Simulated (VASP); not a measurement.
# Te2W in VASP: further runs

Runs on Te2W. Level: PBE+D3(BJ). Tasks: single point.

All numbers are computed with VASP 6.6.1; they aren't measurements. Logs are shortened: lines on timing, memory, paths and dates and some standing lists are left out, and cuts for length are marked.

### 1 The cell of the first run

The cell holds a slab with vacuum, 3 atoms: a = 3.334 Å, b = 3.334 Å, c = 32.000 Å, α = 90.00°, β = 90.00°, γ = 120.00°.

### 2 Single point, PBE+D3(BJ)

INCAR

```
ALGO = Normal ; DIPOL = 0.5 0.5 0.500
EDIFF = 1E-6 ; ENCUT = 400
GGA = PE ; GGA_COMPAT = False
IDIPOL = 3 ; ISIF = 2
ISMEAR = 0 ; IVDW = 12
LASPH = True ; LCHARG = True
LDIPOL = True ; LELF = True
LREAL = False ; LVACPOTAV = True
LVHAR = True ; LWAVE = False
NBANDS = 20 ; NELM = 120
NELMDL = -8 ; PREC = Accurate
SIGMA = 0.02
```

KPOINTS

```
k-points
0
Gamma
  9 9 1
```

POSCAR

```
Te2W
1.0
    3.3340000000      0.0000000000      0.0000000000
   -1.6670000000      2.8873286962      0.0000000000
    0.0000000000      0.0000000000     32.0000000000
W Te
1 2
Direct
    0.0000000000      0.0000000000      0.5000000000
    0.3333333333      0.6666666667      0.5532968750
    0.3333333333      0.6666666667      0.4467031250
```

Potentials or basis: VASP PAW PBE potentials, release 64 (W_sv, Te).

On the command line:

```console
$ cat potpaw_PBE.64/W_sv/POTCAR potpaw_PBE.64/Te/POTCAR > POTCAR
$ mpirun -np 1 vasp_std > vasp.out
```

OUTCAR:

```text
EDIFF = 1E-6
   ENCUT = 400
   GGA = PE
   ISIF = 2
   ISMEAR = 0
   IVDW = 12
   LASPH = True
   LREAL = False
   NELM = 120
   NELMDL = -8
   PREC = Accurate
 IVDW          = 12

 ion  position               nearest neighbor table
   1  0.000  0.000  0.500-   2 2.57   3 2.57   2 2.57   3 2.57   2 2.57   3 2.57
   2  0.333  0.667  0.553-   1 2.57   1 2.57   1 2.57   3 3.41
   3  0.333  0.667  0.447-   1 2.57   1 2.57   1 2.57   2 3.41

  LATTYP: Found a hexagonal cell.
 ALAT       =     3.3340000000
 C/A-ratio  =     9.5980803839

  Lattice vectors:

 A1 = (   3.3340000000,   0.0000000000,   0.0000000000)
 A2 = (  -1.6670000000,   2.8873286962,   0.0000000000)
 A3 = (   0.0000000000,   0.0000000000,  32.0000000000)

Analysis of symmetry for initial positions (statically):
=====================================================================
 Subroutine PRICEL returns:
 Original cell was already a primitive cell.

 Routine SETGRP: Setting up the symmetry group for a
 hexagonal supercell.

 Subroutine GETGRP returns: Found 12 space group operations
 (whereof 12 operations were pure point group operations)
 out of a pool of 24 trial point group operations.

The static configuration has the point symmetry D_3h.

Analysis of symmetry for dynamics (positions and initial velocities):
=====================================================================
 Subroutine PRICEL returns:
 Original cell was already a primitive cell.

 Routine SETGRP: Setting up the symmetry group for a
 hexagonal supercell.

 Subroutine GETGRP returns: Found 12 space group operations
 (whereof 12 operations were pure point group operations)
 out of a pool of 24 trial point group operations.

The dynamic configuration has the point symmetry D_3h.

 Subroutine INISYM returns: Found 12 space group operations
 (whereof 12 operations are pure point group operations),
 and found     1 'primitive' translations

----------------------------------------------------------------------------------------

                                     Primitive cell

  volume of cell :     308.0433

  direct lattice vectors                    reciprocal lattice vectors
     3.334000000  0.000000000  0.000000000     0.299940012  0.173170447  0.000000000
    -1.667000000  2.887328696  0.000000000     0.000000000  0.346340893  0.000000000
     0.000000000  0.000000000 32.000000000     0.000000000  0.000000000  0.031250000

  length of vectors
     3.334000000  3.334000000 32.000000000     0.346340893  0.346340893  0.031250000

  position of ions in fractional coordinates (direct lattice)
     0.000000000  0.000000000  0.500000000
     0.333333333  0.666666667  0.553296875
     0.333333333  0.666666667  0.446703125

  ion indices of the primitive-cell ions
   primitive index   ion index
                 1           1
                 2           2
                 3           3

----------------------------------------------------------------------------------------

 KPOINTS: k-points

Automatic generation of k-mesh.
 Grid dimensions read from file:
 generate k-points for:    9    9    1

 Generating k-lattice:

  Cartesian coordinates                     Fractional coordinates (reciprocal lattice)
     0.033326668  0.019241161  0.000000000     0.111111111 -0.000000000  0.000000000
     0.000000000  0.038482321  0.000000000     0.000000000  0.111111111  0.000000000
     0.000000000  0.000000000  0.031250000     0.000000000  0.000000000  1.000000000

  Length of vectors
     0.038482321  0.038482321  0.031250000

  Shift w.r.t. Gamma in fractional coordinates (k-lattice)
     0.000000000  0.000000000  0.000000000

 Subroutine IBZKPT returns following result:
 ===========================================

 Found     12 irreducible k-points:

 Following reciprocal coordinates:
            Coordinates               Weight
  0.000000  0.000000  0.000000      1.000000
  0.111111 -0.000000  0.000000      6.000000
  0.222222  0.000000  0.000000      6.000000
  0.333333  0.000000  0.000000      6.000000
  0.444444  0.000000  0.000000      6.000000
  0.111111  0.111111  0.000000      6.000000
  0.222222  0.111111  0.000000     12.000000
  0.333333  0.111111  0.000000     12.000000
  0.444444  0.111111  0.000000      6.000000
  0.222222  0.222222  0.000000      6.000000
  0.333333  0.222222  0.000000     12.000000
  0.333333  0.333333  0.000000      2.000000
   k-points           NKPTS =     12   k-points in BZ     NKDIM =     12   number of bands    NBANDS=     20
   number of dos      NEDOS =    301   number of ions     NIONS =      3
   total plane-waves  NPLWV = 120960
   dimension x,y,z NGX =    24 NGY =   24 NGZ =  210
   dimension x,y,z NGXF=    48 NGYF=   48 NGZF=  420
   ions per type =               1   2
   NGX,Y,Z   is equivalent  to a cutoff of  11.97, 11.97, 10.91 a.u.
   NGXF,Y,Z  is equivalent  to a cutoff of  23.93, 23.93, 21.82 a.u.
 SYSTEM =  unknown system
   PREC   = accura    normal or accurate (medium, high low for compatibility)
   ISTART =      0    job   : 0-new  1-cont  2-samecut
   ICHARG =      2    charge: 1-file 2-atom 10-const
   ISPIN  =      1    spin polarized calculation?
   LNONCOLLINEAR =      F non collinear calculations
   LSORBIT =      F    spin-orbit coupling
   LASPH  =      T    aspherical Exc in radial PAW
   ENCUT  =  400.0 eV  29.40 Ry    5.42 a.u.   5.44  5.44 52.18*2*pi/ulx,y,z
   NELM   =    120;   NELMIN=  2; NELMDL= -8     # of ELM steps
   EDIFF  = 0.1E-05   stopping-criterion for ELM
   LREAL  =      F    real-space projection
   EDIFFG = 0.1E-04   stopping-criterion for IOM
   NSW    =      0    number of steps for IOM
   IBRION =     -1    ionic relax: 0-MD 1-quasi-New 2-CG
   NFREE  =      0    steps in history (QN), initial steepest desc. (CG)
   ISIF   =      2    stress and relaxation
   ISYM   =      2    0-nonsym 1-usesym 2-fastsym
   POTIM  = 0.5000    time-step for ionic-motion
   TEBEG  =    0.0;   TEEND  =   0.0 temperature during run
   PSTRESS=    0.0 pullay stress
   NELECT =      26.0000    total number of electrons
   NUPDOWN=      -1.0000    fix difference up-down
   EMIN   =  10.00;   EMAX   =-10.00  energy-range for DOS
   EFERMI =   0.00;   METHOD = LEGACY
   ISMEAR =     0;   SIGMA  =   0.02  broadening in eV -4-tet -1-fermi 0-gaus
   EFERMI_NEDOS =   21; number of points for ismear=-14 and -15
   IALGO  =     38    algorithm
   IMIX   =      4    mixing-type and parameters
     AMIX     =   0.40;   BMIX     =  1.00
     AMIX_MAG =   1.60;   BMIX_MAG =  1.00
  volume/ion in A,a.u.               =     102.68       692.93
  Fermi-wavevector in a.u.,A,eV,Ry     =   0.718117  1.357045  7.016420  0.515692
  Thomas-Fermi vector in A             =   1.806973
   LORBIT       =      0    0 simple, 1 ext, 2 COOP (PROOUT), +10 PAW based schemes
   GGA     = PE    functional components
   LHFCALC =     F    Hartree Fock is set to
   AEXX    =    0.0000 exact exchange contribution
   IVDW    =    12    specifies the selected vdW correction
   LEPSILON=     F    determine dielectric tensor
   LRPA    =     F    only Hartree local field effects (RPA)
 non-spin polarized calculation
 Gauss-broadening in eV      SIGMA  =   0.02
  energy-cutoff  :      400.00
  volume of cell :      308.04
 maximum number of plane-waves:      5697
 NGX is ok and might be reduce to    24
   NGX = 11   NGY = 11   NGZ =105

 dipolmoment           0.000000      0.000000      0.000000 electrons x Angstroem

 number of electron      25.9999999 magnetization

 dipolmoment           0.000000      0.000000     -0.000000 electrons x Angstroem

 Free energy of the ion-electron system (eV)
  ---------------------------------------------------
  ext. energy  EPLUGINS =         0.00000000
  ---------------------------------------------------
  free energy    TOTEN  =       -18.38409707 eV

  energy without entropy =      -18.38409707  energy(sigma->0) =      -18.38409707

 E-fermi :  -1.5953     XC(G=0):  -2.7503

 val. band max:       -1.8300282554   @ k =   0.3333   0.3333   0.0000
 cond. band min:      -0.3914007107   @ k =   0.3333   0.3333   0.0000
 fundamental gap:      1.4386275447
 Fermi energy:        -1.5952929200

 k-point     1 :       0.0000    0.0000    0.0000
  band No.  band energies     occupation
      1     -75.2195      2.00000
      2     -39.6593      2.00000
      3     -39.4791      2.00000
      4     -39.4791      2.00000
      5     -15.9366      2.00000
      6     -14.2588      2.00000
[... 12 lines left out ...]
     19       2.8270      0.00000
     20       3.1255      0.00000

 k-point     2 :       0.1111   -0.0000    0.0000
  band No.  band energies     occupation
      1     -75.2183      2.00000
      2     -39.6531      2.00000
      3     -39.5059      2.00000
      4     -39.4852      2.00000
      5     -15.7042      2.00000
      6     -14.1231      2.00000
[... 12 lines left out ...]
     19       2.8468      0.00000
     20       3.3547      0.00000

 k-point     3 :       0.2222    0.0000    0.0000
  band No.  band energies     occupation
      1     -75.2155      2.00000
      2     -39.6373      2.00000
      3     -39.5729      2.00000
      4     -39.5005      2.00000
      5     -15.0427      2.00000
      6     -13.7371      2.00000
[... 12 lines left out ...]
     19       3.5368      0.00000
     20       4.0092      0.00000

 k-point     4 :       0.3333    0.0000    0.0000
  band No.  band energies     occupation
      1     -75.2122      2.00000
      2     -39.6480      2.00000
      3     -39.6194      2.00000
      4     -39.5178      2.00000
      5     -14.0800      2.00000
      6     -13.1883      2.00000
[... 153 lines left out ...]
 k-point    11 :       0.3333    0.2222    0.0000
  band No.  band energies     occupation
      1     -75.2092      2.00000
      2     -39.6704      2.00000
      3     -39.6025      2.00000
      4     -39.5825      2.00000
      5     -12.8124      2.00000
      6     -12.4800      2.00000
[... 12 lines left out ...]
     19       4.9202      0.00000
     20       5.7126      0.00000

 k-point    12 :       0.3333    0.3333    0.0000
  band No.  band energies     occupation
      1     -75.2086      2.00000
      2     -39.6506      2.00000
      3     -39.6185      2.00000
      4     -39.5993      2.00000
      5     -12.5273      2.00000
      6     -12.3130      2.00000
[... 12 lines left out ...]
     19       4.1696      0.00000
     20       5.7872      0.00000

------------------------ aborting loop because EDIFF is reached ----------------------------------------

 vacuum level on the upper side and lower side of the slab       (xc-potential included)        -0.137        -0.137

 Edisp (eV)   -1.33059

 E8    (eV) :    -0.6659

  FORCE on cell =-STRESS in cart. coord.  units (eV):
  Direction    XX          YY          ZZ          XY          YZ          ZX
  --------------------------------------------------------------------------------------
  -------------------------------------------------------------------------------------
  Total       9.72164     9.72164    12.73066     0.00000     0.00000     0.00000
  in kB      50.56363    50.56363    66.21396     0.00000     0.00000     0.00000
  external pressure =       55.78 kB  Pullay stress =        0.00 kB

 VOLUME and BASIS-vectors are now :
 -----------------------------------------------------------------------------
  energy-cutoff  :      400.00
  volume of cell :      308.04
      direct lattice vectors                 reciprocal lattice vectors
     3.334000000  0.000000000  0.000000000     0.299940012  0.173170447  0.000000000
    -1.667000000  2.887328696  0.000000000     0.000000000  0.346340893  0.000000000
     0.000000000  0.000000000 32.000000000     0.000000000  0.000000000  0.031250000

 POSITION                                       TOTAL-FORCE (eV/Angst)
 -----------------------------------------------------------------------------------
      0.00000      0.00000     16.00000         0.000000     -0.000000      0.000000
     -0.00000      1.92489     17.70550        -0.000000      0.000000      3.738313
     -0.00000      1.92489     14.29450        -0.000000      0.000000     -3.738313
 -----------------------------------------------------------------------------------
    total drift:                                0.000000     -0.000000     -0.000000

  FREE ENERGIE OF THE ION-ELECTRON SYSTEM (eV)
  ---------------------------------------------------
  free  energy   TOTEN  =       -19.7146884007 eV

  energy  without entropy=      -19.7146884007  energy(sigma->0) =      -19.71468840

 vacuum level on the upper side and lower side of the slab         3.072         3.072
```

Wall time 2.9 min (1 thread of Intel Xeon 8481C, shared host); peak memory 0.35 GiB.

What came out:

```yaml
Free_energy: -19.7147 eV
Largest_force: 3.738 eV/Å
Band_gap_on_the_k_mesh: 1.44 eV
Dispersion_energy_per_atom: -0.444 eV
Ionisation_potential_of_the_upper_face: 4.90 eV
```

Forces on the atoms (eV/Å):
```
W    0.000  0.000  0.000
Te   0.000  0.000  3.738
Te   0.000  0.000 -3.738
```

Levels at points of the mesh, in eV from the valence-band top:
| k point | band 11 | band 12 | band 13 | band 14 | band 15 | band 16 |
| --- | --- | --- | --- | --- | --- | --- |
| (0.00, 0.00, 0.00) | -0.88 | -0.88 | -0.68 | 4.10 | 4.10 | 4.26 |

Caveat: spin-orbit coupling is left out, which moves the levels of the heavy elements.

[end of part 1 of 2]
